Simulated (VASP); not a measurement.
# HgTe (F-43m) in VASP: single point with LDA

Aim: the single point of HgTe with LDA.

Program: VASP 6.6.1. These are calculated values, not measurements. Logs are shortened: lines on timing, memory, paths and dates and some standing lists are left out, and cuts for length are marked.

## Step 1: The cell of the first run

The structure is cubic, space group F-43m (No. 216). Conventional cell: a = 6.429 Å, b = 6.429 Å, c = 6.429 Å, α = 90.00°, β = 90.00°, γ = 90.00°. Hg (site symmetry -43m) has 4 Te at 2.78 Å within 3.7 Å. Within 3.7 Å of Te (site symmetry -43m) lie 4 Hg at 2.78 Å.

## Step 2: Single point, LDA, non-collinear spin, zero start, spin-orbit coupling

Input file INCAR:

```
PREC = Accurate ; ENCUT = 500
EDIFF = 1E-6 ; ISMEAR = 0
SIGMA = 0.01 ; LREAL = False
LASPH = True ; NELM = 200
ALGO = Normal ; ISIF = 2
LWAVE = False ; LCHARG = False
MAGMOM = 0 0 0 0 0 0 ; LORBIT = 11
LSORBIT = True ; GGA_COMPAT = False
LORBMOM = True ; GGA = CA
NBANDS = 30
```

Input file KPOINTS:

```
regular mesh
0
Gamma
  3 3 3
```

Input file POSCAR:

```
HgTe
1.0
    0.0000000000      3.2145000000      3.2145000000
    3.2145000000      0.0000000000      3.2145000000
    3.2145000000      3.2145000000      0.0000000000
Hg Te
1 1
Direct
    0.0000000000      0.0000000000      0.0000000000
    0.2500000000      0.2500000000      0.2500000000
```

Potentials or basis: VASP PAW LDA potentials, release 64 (Hg, Te).

Command:

```
cat potpaw_LDA.64/Hg/POTCAR potpaw_LDA.64/Te/POTCAR > POTCAR
mpirun -np 1 vasp_ncl > vasp.out
```

OUTCAR:

```text
PREC = Accurate
   ENCUT = 500
   EDIFF = 1E-6
   ISMEAR = 0
   LREAL = False
   LASPH = True
   NELM = 200
   ISIF = 2
   LORBIT = 11
   LSORBIT = True
   GGA = CA

 ion  position               nearest neighbor table
   1  0.000  0.000  0.000-   2 2.78   2 2.78   2 2.78   2 2.78
   2  0.250  0.250  0.250-   1 2.78   1 2.78   1 2.78   1 2.78

  LATTYP: Found a face centered cubic cell.
 ALAT       =     6.4290000000

  Lattice vectors:

 A1 = (   0.0000000000,   3.2145000000,   3.2145000000)
 A2 = (   3.2145000000,   0.0000000000,   3.2145000000)
 A3 = (   3.2145000000,   3.2145000000,   0.0000000000)

Analysis of symmetry for initial positions (statically):
=====================================================================
 Subroutine PRICEL returns:
 Original cell was already a primitive cell.

 Routine SETGRP: Setting up the symmetry group for a
 face centered cubic supercell.

 Subroutine GETGRP returns: Found 24 space group operations
 (whereof 24 operations were pure point group operations)
 out of a pool of 48 trial point group operations.

The static configuration has the point symmetry T_d .

Analysis of symmetry for dynamics (positions and initial velocities):
=====================================================================
 Subroutine PRICEL returns:
 Original cell was already a primitive cell.

 Routine SETGRP: Setting up the symmetry group for a
 face centered cubic supercell.

 Subroutine GETGRP returns: Found 24 space group operations
 (whereof 24 operations were pure point group operations)
 out of a pool of 48 trial point group operations.

The dynamic configuration has the point symmetry T_d .

Analysis of structural, dynamic, and magnetic symmetry:
=====================================================================
 Subroutine PRICEL returns:
 Original cell was already a primitive cell.

 Routine SETGRP: Setting up the symmetry group for a
 face centered cubic supercell.

 Subroutine GETGRP returns: Found 24 space group operations
 (whereof 24 operations were pure point group operations)
 out of a pool of 48 trial point group operations.

The overall configuration has the point symmetry T_d .

 Subroutine INISYM returns: Found 24 space group operations
 (whereof 24 operations are pure point group operations),
 and found     1 'primitive' translations

----------------------------------------------------------------------------------------

                                     Primitive cell

  volume of cell :      66.4309

  direct lattice vectors                    reciprocal lattice vectors
     0.000000000  3.214500000  3.214500000    -0.155545186  0.155545186  0.155545186
     3.214500000  0.000000000  3.214500000     0.155545186 -0.155545186  0.155545186
     3.214500000  3.214500000  0.000000000     0.155545186  0.155545186 -0.155545186

  length of vectors
     4.545989496  4.545989496  4.545989496     0.269412165  0.269412165  0.269412165

  position of ions in fractional coordinates (direct lattice)
     0.000000000  0.000000000  0.000000000
     0.250000000  0.250000000  0.250000000

  ion indices of the primitive-cell ions
   primitive index   ion index
                 1           1
                 2           2

----------------------------------------------------------------------------------------

 KPOINTS: regular mesh

Automatic generation of k-mesh.
 Grid dimensions read from file:
 generate k-points for:    3    3    3

 Generating k-lattice:

  Cartesian coordinates                     Fractional coordinates (reciprocal lattice)
    -0.051848395  0.051848395  0.051848395     0.333333333  0.000000000  0.000000000
     0.051848395 -0.051848395  0.051848395     0.000000000  0.333333333  0.000000000
     0.051848395  0.051848395 -0.051848395     0.000000000  0.000000000  0.333333333

  Length of vectors
     0.089804055  0.089804055  0.089804055

  Shift w.r.t. Gamma in fractional coordinates (k-lattice)
     0.000000000  0.000000000  0.000000000

 Subroutine IBZKPT returns following result:
 ===========================================

 Found      5 irreducible k-points:

 Following reciprocal coordinates:
            Coordinates               Weight
  0.000000  0.000000  0.000000      1.000000
  0.333333  0.000000  0.000000      4.000000
 -0.333333  0.000000  0.000000      4.000000
  0.333333  0.333333  0.000000      6.000000
[... 22 lines left out ...]
   NSW    =      0    number of steps for IOM
   IBRION =     -1    ionic relax: 0-MD 1-quasi-New 2-CG
   NFREE  =      0    steps in history (QN), initial steepest desc. (CG)
   ISIF   =      2    stress and relaxation
   ISYM   =      2    0-nonsym 1-usesym 2-fastsym
   POTIM  = 0.5000    time-step for ionic-motion
   TEBEG  =    0.0;   TEEND  =   0.0 temperature during run
   PSTRESS=    0.0 pullay stress
   NELECT =      18.0000    total number of electrons
   NUPDOWN=      -1.0000    fix difference up-down
   EMIN   =  10.00;   EMAX   =-10.00  energy-range for DOS
   EFERMI =   0.00;   METHOD = LEGACY
   ISMEAR =     0;   SIGMA  =   0.01  broadening in eV -4-tet -1-fermi 0-gaus
   EFERMI_NEDOS =   21; number of points for ismear=-14 and -15
   IALGO  =     38    algorithm
   IMIX   =      4    mixing-type and parameters
     AMIX     =   0.40;   BMIX     =  1.00
     AMIX_MAG =   1.60;   BMIX_MAG =  1.00
  volume/ion in A,a.u.               =      33.22       224.15
  Fermi-wavevector in a.u.,A,eV,Ry     =   1.059357  2.001894 15.268958  1.122237
  Thomas-Fermi vector in A             =   2.194699
   LORBIT       =     11    0 simple, 1 ext, 2 COOP (PROOUT), +10 PAW based schemes
   GGA     = CA    functional components
   LHFCALC =     F    Hartree Fock is set to
   AEXX    =    0.0000 exact exchange contribution
   IVDW    =     0    specifies the selected vdW correction
   LEPSILON=     F    determine dielectric tensor
   LRPA    =     F    only Hartree local field effects (RPA)
 Gauss-broadening in eV      SIGMA  =   0.01
  energy-cutoff  :      500.00
  volume of cell :       66.43
 maximum number of plane-waves:      3400
 NGX is ok and might be reduce to    36

 number of electron      18.0000000 magnetization       0.0000000      0.0000000      0.0000000

 number of electron      18.0000000 magnetization      -0.0000000     -0.0000000     -0.0000000

 number of electron      18.0000000 magnetization       0.0000000     -0.0000000      0.0000000

 number of electron      18.0000000 magnetization       0.0000000     -0.0000000     -0.0000000

 Free energy of the ion-electron system (eV)
  ---------------------------------------------------
  ext. energy  EPLUGINS =         0.00000000
  ---------------------------------------------------
  free energy    TOTEN  =        -5.11984838 eV

  energy without entropy =       -5.11943047  energy(sigma->0) =       -5.11963943

 E-fermi :   3.4151     XC(G=0):  -9.1457

 val. band max:        3.4151441490   @ k =   0.0000   0.0000   0.0000
 cond. band min:       3.4151441849   @ k =   0.0000   0.0000   0.0000
 fundamental gap:      0.0000000358
 Fermi energy:         3.4151441670

 k-point     1 :       0.0000    0.0000    0.0000
  band No.  band energies     occupation
      1      -8.9922      1.00000
      2      -8.9922      1.00000
      3      -5.2207      1.00000
      4      -5.2207      1.00000
      5      -5.2207      1.00000
      6      -5.2207      1.00000
[... 154 lines left out ...]
     29      12.0548      0.00000
     30      12.1093      0.00000

------------------------ aborting loop because EDIFF is reached ----------------------------------------

  FORCE on cell =-STRESS in cart. coord.  units (eV):
  Direction    XX          YY          ZZ          XY          YZ          ZX
  --------------------------------------------------------------------------------------
  -------------------------------------------------------------------------------------
  Total        0.6322630      0.6322630      0.6322630      0.0000000      0.0000000     -0.0000000
  in kB       15.2488850     15.2488850     15.2488850      0.0000000      0.0000000     -0.0000000
  external PRESSURE =      15.2488850 kB  Pullay stress =       0.0000000 kB

 VOLUME and BASIS-vectors are now :
 -----------------------------------------------------------------------------
  energy-cutoff  :      500.00
  volume of cell :       66.43
      direct lattice vectors                 reciprocal lattice vectors
     0.000000000  3.214500000  3.214500000    -0.155545186  0.155545186  0.155545186
     3.214500000  0.000000000  3.214500000     0.155545186 -0.155545186  0.155545186
     3.214500000  3.214500000  0.000000000     0.155545186  0.155545186 -0.155545186

 POSITION                                       TOTAL-FORCE (eV/Angst)
 -----------------------------------------------------------------------------------
      0.00000      0.00000      0.00000         0.000000      0.000000      0.000000
      1.60725      1.60725      1.60725        -0.000000     -0.000000     -0.000000
 -----------------------------------------------------------------------------------
    total drift:                                0.000000      0.000000      0.000000

  FREE ENERGIE OF THE ION-ELECTRON SYSTEM (eV)
  ---------------------------------------------------
  free  energy   TOTEN  =        -5.1198483845 eV

  energy  without entropy=       -5.1194304663  energy(sigma->0) =       -5.11963943

 orbital moment (x)

 # of ion     p       d       tot
 ----------------------------------------
  1        -0.000   0.000   0.000
  2         0.000  -0.000   0.000
 ----------------------------------------
           -0.000   0.000   0.000

 orbital moment (y)

 # of ion     p       d       tot
 ----------------------------------------
  1         0.000  -0.000  -0.000
  2         0.000   0.000   0.000
 ----------------------------------------
            0.000  -0.000  -0.000

 orbital moment (z)

 # of ion     p       d       tot
 ----------------------------------------
  1         0.000   0.000   0.000
  2         0.000   0.000   0.000
 ----------------------------------------
            0.000   0.000   0.000

 Spin-Orbit-Coupling matrix elements

 Ion:    1  E_soc:     -0.6197496
 l=   1
     0.0000000    -0.0344551    -0.0344551
    -0.0344551     0.0000000    -0.0344551
    -0.0344551    -0.0344551     0.0000000
 l=   2
     0.0000000    -0.0133831     0.0000000    -0.0133831    -0.0554534
    -0.0133831     0.0000000    -0.0415900    -0.0133831    -0.0138633
     0.0000000    -0.0415900     0.0000000    -0.0415900     0.0000000
    -0.0133831    -0.0133831    -0.0415900     0.0000000    -0.0138633
    -0.0554534    -0.0138633     0.0000000    -0.0138633     0.0000000
 l=   3
     0.0000000     0.0000000     0.0000000     0.0000000     0.0000000     0.0000000     0.0000000
     0.0000000     0.0000000     0.0000000     0.0000000     0.0000000     0.0000000     0.0000000
     0.0000000     0.0000000     0.0000000     0.0000000     0.0000000     0.0000000     0.0000000
     0.0000000     0.0000000     0.0000000     0.0000000     0.0000000     0.0000000     0.0000000
     0.0000000     0.0000000     0.0000000     0.0000000     0.0000000     0.0000000     0.0000000
     0.0000000     0.0000000     0.0000000     0.0000000     0.0000000     0.0000000     0.0000000
     0.0000000     0.0000000     0.0000000     0.0000000     0.0000000     0.0000000     0.0000000

 Ion:    2  E_soc:     -0.2299640
 l=   1
     0.0000000    -0.0381608    -0.0381608
    -0.0381608     0.0000000    -0.0381608
    -0.0381608    -0.0381608     0.0000000
 l=   2
     0.0000000    -0.0000732     0.0000000    -0.0000732    -0.0000933
    -0.0000732     0.0000000    -0.0000700    -0.0000732    -0.0000233
     0.0000000    -0.0000700     0.0000000    -0.0000700     0.0000000
    -0.0000732    -0.0000732    -0.0000700     0.0000000    -0.0000233
    -0.0000933    -0.0000233     0.0000000    -0.0000233     0.0000000
 l=   3
     0.0000000     0.0000000     0.0000000     0.0000000     0.0000000     0.0000000     0.0000000
     0.0000000     0.0000000     0.0000000     0.0000000     0.0000000     0.0000000     0.0000000
     0.0000000     0.0000000     0.0000000     0.0000000     0.0000000     0.0000000     0.0000000
     0.0000000     0.0000000     0.0000000     0.0000000     0.0000000     0.0000000     0.0000000
     0.0000000     0.0000000     0.0000000     0.0000000     0.0000000     0.0000000     0.0000000
     0.0000000     0.0000000     0.0000000     0.0000000     0.0000000     0.0000000     0.0000000
     0.0000000     0.0000000     0.0000000     0.0000000     0.0000000     0.0000000     0.0000000

 total charge

# of ion       s       p       d       tot
------------------------------------------
    1        0.746   0.453   9.353  10.552
    2        1.365   2.014   0.034   3.413
--------------------------------------------------
tot          2.111   2.467   9.387  13.966

 magnetization (x)

# of ion       s       p       d       tot
------------------------------------------
    1       -0.000   0.000   0.000   0.000
    2        0.000   0.000   0.000   0.000
--------------------------------------------------
tot         -0.000   0.000   0.000   0.000

 magnetization (y)

# of ion       s       p       d       tot
------------------------------------------
    1       -0.000  -0.000   0.000  -0.000
    2        0.000   0.000   0.000   0.000
--------------------------------------------------
tot         -0.000  -0.000   0.000  -0.000

 magnetization (z)

# of ion       s       p       d       tot
------------------------------------------
    1        0.000  -0.000   0.000   0.000
    2        0.000   0.000   0.000   0.000
--------------------------------------------------
tot          0.000   0.000   0.000   0.000
```

Run time: 25 s. Hardware: 1 thread of Intel Xeon 8481C, shared host; peak memory 0.29 GiB.

Results:

```yaml
Free_energy: -5.1198 eV
Pressure: 1.5 GPa
Net_moment: 0.00 μB per cell
Valence_electrons_inside_the_program's_atomic_spheres: Hg 10.55; Te 3.41
```

Moments on the atoms (μB; x, y, z):
```
Hg  0.00 0.00 0.00
Te  0.00 0.00 0.00
```

Caveat: the k points lie up to 0.56 Å⁻¹ apart.
